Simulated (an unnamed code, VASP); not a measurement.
# TiCo in VASP and in the unnamed code

```
CELL_PARAMETERS angstrom
0.00000 2.98611 2.98611
2.98611 0.00000 0.00000
0.00000 2.98611 -2.98611
ATOMIC_POSITIONS crystal
Ti 0.00000 0.00000 0.00000
Ti 0.50000 0.00000 0.50000
Co 0.50000 0.50000 0.00000
Co 0.00000 0.50000 0.50000
```

Alike in both runs: task single point; functional PBE; k mesh 8 × 12 × 8; occupations fermi-dirac, width 0.03 eV; collinear spin.

|  | VASP | unnamed code |
| --- | --- | --- |
| version | VASP 6.6.1 | unnamed code |
| potentials or method | VASP PAW PBE potentials, release 64 (Ti_sv, Co) | PAW with the unnamed code's default frozen-core files, scalar-relativistic |
| plane-wave cutoff (eV) | 520 | 420 |
| valence electrons in the cell | 42 | 58 |

|  | VASP | unnamed code | unnamed code less VASP |
| --- | --- | --- | --- |
| pressure (GPa) | -0.7 | -0.1 | +0.52 |
| traceless stress, the component that is largest in VASP (GPa) | -0.35 | -0.31 | +0.041 |
| net moment per atom (μB) | 0.44 | 0.44 | +0.008 |
| size of the moment on the site where the two differ most (μB) | 0.95 | 0.99 | +0.037 |

Site moments also hang on the region over which each program counts them. The functional is the same, so the differences come from potentials, cutoffs and numerics. VASP's potentials hold 42 valence electrons a cell and the unnamed code's 58, so a difference there can come from the potentials and not from the codes.

Run times:

- unnamed code: 13 s of wall time on 2 threads of an Intel Xeon 6975P-C (Granite Rapids), started by `dft run input.yaml --threads 2 --pin off --max-ram 6144MiB --backend cpu --events-out ev --progress --plain --runs-dir out`.

Each run was timed once on a host shared with other jobs, which can slow it. A time includes anything else that the run computed. The unnamed code was a development build.
